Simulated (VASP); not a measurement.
TmInO2: single point with PBE

Crystal: TmInO2.

```
Tm In O
1.0
     4.55452    0.00000    0.00000
     0.00000    4.55452    0.00000
     0.00000    0.00000    3.58661
Tm In O
1 1 2
Cartesian
  0.0000 0.0000 1.7933
  2.2773 2.2773 1.7933
  2.2773 0.0000 1.7933
  0.0000 2.2773 1.7933
```

The cell was generated, and may not be a known phase.

| Property | Result |
| --- | --- |
| Program | VASP 6.6.1 |
| Task | single point |
| Functional | PBE |
| Potentials or basis | VASP PAW PBE potentials, release 64 (Tm, In_d, O) |
| Cutoff | 600 eV |
| k mesh | 3 × 3 × 4 |
| Occupations | gaussian, width 0.15 eV |
| Spin | no spin polarisation |
| Dipole correction | no |
| Further INCAR settings | ALGO = Normal; EDIFF = 1e-06; NBANDS = 32 |

```yaml
Pressure: 2.6 GPa
Band_gap_on_the_k_mesh: zero (bands 24 and 25 overlap by 0.22 eV)
```

Stress tensor (GPa, compression positive):
```
2.77 0.00 0.00
0.00 2.77 0.00
0.00 0.00 2.28
```

Levels at points of the mesh, in eV from the Fermi level:
```csv
k point,band 20,band 21,band 22,band 23,band 24,band 25,band 26,band 27,band 28,band 29
"(0.00, 0.00, 0.00)",-0.20,-0.16,-0.10,-0.09,0.00,0.00,0.09,3.45,5.22,5.22
"(0.00, 0.00, 0.50)",-0.18,-0.14,-0.14,-0.12,0.06,0.06,1.24,2.27,2.27,3.98
```

It took 49 s on 1 thread of Intel Xeon 8481C (shared host), peak memory 0.21 GiB.

Caveat: the k points lie up to 0.46 Å⁻¹ apart; spin-orbit coupling is left out, which moves the levels of the heavy elements; the run has no spin polarisation; semilocal functionals describe open f shells poorly, which spoils levels, moments and volumes. Spin polarisation is off, so any magnetic state and its effect on volume and gap are missing.
